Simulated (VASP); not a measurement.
PtSe2: single point with PBEsol+D3(BJ)

Crystal: PtSe2.

```
CELL_PARAMETERS angstrom
3.77274 0.00000 0.00000
-1.88637 3.26729 0.00000
0.00000 0.00000 4.54691
ATOMIC_POSITIONS crystal
Pt 0.00000 0.00000 0.00000
Se 0.33333 0.66667 0.22895
Se 0.66667 0.33333 0.77105
```

This cell differs from its parent crystal: atoms shifted along a free coordinate, c/a of the conventional cell at fixed volume 1.2052.

```
Program                : VASP 6.6.1
Task                   : single point
Functional             : PBEsol
Dispersion             : D3(BJ)
Potentials or basis    : VASP PAW PBE potentials, release 64 (Pt, Se)
Cutoff                 : 500 eV
k mesh                 : 12 × 12 × 8
Occupations            : gaussian, width 0.15 eV
Spin                   : no spin polarisation
Dipole correction      : no
Further INCAR settings : ALGO = Normal; EDIFF = 1e-06; NBANDS = 18
```

- Pressure: 14.2 GPa
- Largest force: 2.814 eV/Å
- Band gap on the k mesh: zero (bands 11 and 12 overlap by 0.27 eV)
- Dispersion energy per atom: -0.465 eV

Forces in eV/Å, atoms in the order of the input:
```
Pt   0.000  0.000  0.000
Se   0.000  0.000  2.814
Se   0.000  0.000 -2.814
```

Stress tensor (GPa, compression positive):
```
14.94  0.00  0.00
 0.00 14.94  0.00
 0.00  0.00 12.76
```

Levels at points of the mesh, in eV from the Fermi level:
```tsv
k point	band 8	band 9	band 10	band 11	band 12	band 13	band 14	band 15
(0.00, 0.00, 0.00)	-2.29	-1.57	-1.57	0.00	1.57	1.57	3.32	4.34
(0.50, 0.00, 0.00)	-4.38	-4.35	-3.44	-2.97	0.76	2.91	4.33	6.21
(0.00, 0.00, 0.50)	-3.18	-1.99	-1.99	-1.48	2.55	2.55	5.09	5.77
(0.50, 0.00, 0.50)	-4.13	-4.10	-3.27	-1.07	1.24	1.28	4.80	5.51
```

Run time: 98 s on 1 thread of Intel Xeon 8481C, on a shared host, peak memory 0.27 GiB.

Caveat: the cell stands under pressure; the PAW data sets were made with another functional, which shifts forces and pressure a little; spin-orbit coupling is left out, which moves the levels of the heavy elements.
